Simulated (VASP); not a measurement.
Set up this calculation in VASP 6.6.1, as the native input.

```yaml
Task: single point
Functional: PBE
Potentials_or_basis: VASP PAW PBE potentials, release 64 (Al, F, N)
Cutoff: 520 eV
k_mesh: 1 × 1 × 1
Occupations: fermi-dirac, width 0.01 eV
Spin: collinear spin
Starting_moments: "[0.0, 0.0, 0.0, 0.0, 0.0, 0.0, 0.0, 0.0, 0.0, 0.0, 0.0, 0.0, 0.0, 0.0, 0.0, 0.0, 0.01, 0.0, 0.06, 0.35, 0.0, 0.0, 0.0, 0.33, 0.0, 0.0, 0.0, 0.0, 0.0, 0.0, 0.0] μB"
Fixed_moment: 1 μB
Dipole_correction: no
Further_INCAR_settings: LREAL = Auto; ALGO = Normal; EDIFF = 1e-06; NBANDS = 88
```

The structure of Al15N15F (a cell with a defect) lies in POSCAR:

```
Al15N15F
1.0
    6.2595139128      0.0000000578      0.0000000000
   -3.1297570064      5.4208980350      0.0000000000
    0.0000000000      0.0000000000     10.0348065929
Al F N
15 1 15
Direct
    0.3349179930      0.1683633997      0.2354675146
    0.3311694886      0.1713122368      0.7503359764
    0.1654502568      0.3368751295      0.9976833840
    0.3382289106      0.6677714935      0.2543227116
    0.1581224821      0.8050761569      0.5050374606
    0.3340948033      0.6679120546      0.7488078614
    0.1667973907      0.8338294429      1.0002713419
    0.8344569200      0.1643095659      0.2542485878
    0.6982318454      0.3444467741      0.5052048669
    0.8345768019      0.1682806468      0.7489530032
    0.6685539794      0.3358295606      1.0003251480
    0.8342706950      0.6686321414      0.2495726087
    0.6674193607      0.8340822740      0.5044831275
    0.8326373000      0.6700162896      0.7521512446
    0.6668259211      0.8356261608      1.0001224119
    0.3425233139      0.1593376034      0.4315117573
    0.1688704451      0.3336702921      0.1909353486
    0.3328673621      0.1691607178      0.9425710604
    0.1666337842      0.3358946534      0.7041309399
    0.3530434281      0.6978343025      0.4374901532
    0.1690031892      0.8329854413      0.1914040155
    0.3330479990      0.6722013506      0.9408037370
    0.1683129379      0.8376447940      0.6895407153
    0.8020198378      0.1473270126      0.4370759227
    0.6703653919      0.3344539823      0.1912615714
    0.8300346296      0.1694199937      0.9409414972
    0.6651135588      0.3342582172      0.6896801798
    0.8343440531      0.6677338877      0.4403208978
    0.6704161300      0.8318891136      0.1883234159
    0.8332150831      0.6694011631      0.9407828698
    0.6685832976      0.8336248143      0.6937714039
```

The input as run:

INCAR

```
PREC = Accurate
ENCUT = 520
EDIFF = 1E-6
ISMEAR = -1
SIGMA = 0.01
LREAL = Auto
LASPH = True
NELM = 200
ALGO = Normal
ISIF = 2
LWAVE = False
LCHARG = False
ISPIN = 2
MAGMOM = 0 0 0 0 0 0 0 0 0 0 0 0 0 0 0 0 0.01 0 0.06 0.35 0 0 0 0.33 0 0 0 0 0 0 0
LORBIT = 11
NUPDOWN = 1.0
GGA = PE
NBANDS = 88
GGA_COMPAT = False
```

KPOINTS

```
regular mesh
0
Gamma
  1 1 1
```

Potentials or basis: VASP PAW PBE potentials, release 64 (Al, F, N).

Run with:

```bash
$ cat potpaw_PBE.64/Al/POTCAR potpaw_PBE.64/F/POTCAR potpaw_PBE.64/N/POTCAR > POTCAR
$ mpirun -np 1 vasp_gam > vasp.out
```

Results of the run:

* Pressure: 2.2 GPa
* Largest force: 1.525 eV/Å
* Net moment: 1.00 μB per cell
* Site moments: Al -0.00, +0.00, -0.01 (each value once); F +0.00; N +0.01, +0.00, +0.05, +0.32, +0.30, -0.00 (each value once) μB
* Valence electrons inside the program's atomic spheres: Al 0.76, 0.78, 0.77, 0.79, 0.80, 0.81 (each value once); F 6.14; N 3.87, 3.82, 3.81, 3.88, 3.89 (each value once)

Caveat: the k points lie up to 1.16 Å⁻¹ apart, too coarse for converged energies, forces and pressures; the total moment is fixed, so each spin has its own Fermi level and the state may be an excited one.

Wall time 4.9 min on 1 thread of Intel(R) Xeon(R) Processor (Emerald Rapids), on a shared host, peak memory 0.56 GiB.
